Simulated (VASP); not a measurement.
Here is a VASP 6.6.1 calculation.

File INCAR:

```
PREC     = Accurate       # precision mode
ENCUT    = 1130           # plane-wave cutoff, eV
EDIFF    = 1E-6           # SCF threshold, eV
ISMEAR   = 0              # smearing method
SIGMA    = 0.01           # smearing width, eV
LREAL    = F              # projectors in reciprocal space
LASPH    = T              # aspherical terms in the spheres
NELM     = 120            # most SCF steps
ALGO     = Normal         # electronic algorithm
ISIF     = 2              # what is computed and relaxed
LWAVE    = F              # write WAVECAR
LCHARG   = F              # write CHGCAR
GGA      = PE             # functional
NBANDS   = 33             # bands
GGA_COMPAT= F
```

File KPOINTS:

```
Automatic mesh
0
Gamma
  6 6 6
```

File POSCAR:

```
NaHgF3
1.0
    4.6504482173      0.0000000000      0.0000000000
    0.0000000000      4.6504482173      0.0000000000
    0.0000000000      0.0000000000      4.6504482173
Na Hg F
1 1 3
Direct
    0.0000000000      0.0000000000      0.0000000000
    0.5000000000      0.5000000000      0.5000000000
    0.5000000000      0.5000000000      0.0000000000
    0.5000000000      0.0000000000      0.5000000000
    0.0000000000      0.5000000000      0.5000000000
```

Potentials or basis: VASP PAW PBE potentials, release 64 (Na_sv, Hg_sv_GW, F).

Command:

```sh
$ cat potpaw_PBE.64/Na_sv/POTCAR potpaw_PBE.64/Hg_sv_GW/POTCAR potpaw_PBE.64/F/POTCAR > POTCAR
$ mpirun -np 1 vasp_std > vasp.out
```

Problem. What does it give for the pressure?

Solution. -2.7 GPa.

Problem. What does it give for the band gap on the k mesh?

Solution. 0.46 eV (least direct gap 2.48 eV).

Caveat: spin-orbit coupling is left out, which moves the levels of the heavy elements. A k mesh can miss the band edges.

Time and hardware: the PBE single point behind this (5 atoms in its input) took 6.6 min of wall time on one MPI rank of Intel Xeon Platinum 8259CL (Skylake/Cascade Lake). The host was shared, so the time is rough.
